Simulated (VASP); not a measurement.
Set up this calculation in VASP 6.6.1, as the native input.

- Task: single point
- Functional: HSE06
- Potentials or basis: VASP PAW PBE potentials, release 64 (Ba_sv, F)
- Cutoff: 520 eV
- k mesh: 6 × 6 × 6
- Occupations: gaussian, width 0.01 eV
- Spin: no spin polarisation
- Dipole correction: no
- Grid for exact exchange (PRECFOCK): Normal
- Further INCAR settings: ALGO = Normal; EDIFF = 1e-06; NBANDS = 19
- Share of exact exchange: 0.25
- Screening parameter: 0.2079 1/Å

The system is BaF2.

```
CELL_PARAMETERS angstrom
0.00000 3.03522 3.03522
3.03522 0.00000 3.03522
3.03522 3.03522 0.00000
ATOMIC_POSITIONS crystal
Ba 0.00000 0.00000 0.00000
F 0.25000 0.25000 0.25000
F 0.75000 0.75000 0.75000
```

This cell differs from its parent crystal: strain -2.0%.

These files were run (other wordings do the same):

POSCAR

```
BaF2
1.0
    0.0000000000      3.0352204964      3.0352204964
    3.0352204964      0.0000000000      3.0352204964
    3.0352204964      3.0352204964      0.0000000000
Ba F
1 2
Direct
    0.0000000000      0.0000000000      0.0000000000
    0.2500000000      0.2500000000      0.2500000000
    0.7500000000      0.7500000000      0.7500000000
```

INCAR.step1

```
ALGO = Normal
EDIFF = 1E-5
ENCUT = 520
GGA = PE
GGA_COMPAT = False
ISIF = 2
ISMEAR = 0
KPAR = 4
LASPH = True
LCHARG = False
LREAL = False
LWAVE = True
NBANDS = 19
NELM = 120
PREC = Accurate
SIGMA = 0.01
```

INCAR.step2

```
ALGO = Normal
EDIFF = 1E-6
ENCUT = 520
GGA = PE
GGA_COMPAT = False
HFSCREEN = 0.2079
ISIF = 2
ISMEAR = 0
ISTART = 1
KPAR = 4
LASPH = True
LCHARG = False
LHFCALC = True
LREAL = False
LWAVE = False
NBANDS = 19
NELM = 120
PREC = Accurate
PRECFOCK = Normal
SIGMA = 0.01
```

KPOINTS

```
k-points
0
Gamma
  6 6 6
```

Potentials or basis: VASP PAW PBE potentials, release 64 (Ba_sv, F).

The run is started by

```bash
$ cat potpaw_PBE.64/Ba_sv/POTCAR potpaw_PBE.64/F/POTCAR > POTCAR
$ cp INCAR.step1 INCAR
$ mpirun -np 4 vasp_std > vasp.out
$ cp INCAR.step2 INCAR
$ mpirun -np 4 vasp_std > vasp.out
```

It gave:

```json
{
  "Pressure": "5.9 GPa",
  "Band gap on the k mesh": "9.00 eV (least direct gap 9.11 eV)"
}
```

Caveat: the cell differs from its parent crystal (strain -2.0%); the cell stands under pressure; the PAW data sets were made with another functional, which shifts forces and pressure a little; spin-orbit coupling is left out, which moves the levels of the heavy elements.

Run time: 18 min on 4 MPI ranks on Intel(R) Xeon(R) Platinum 8259CL CPU @ 2.50GHz (Skylake/Cascade Lake) (shared host), peak memory 0.3 GiB a rank.
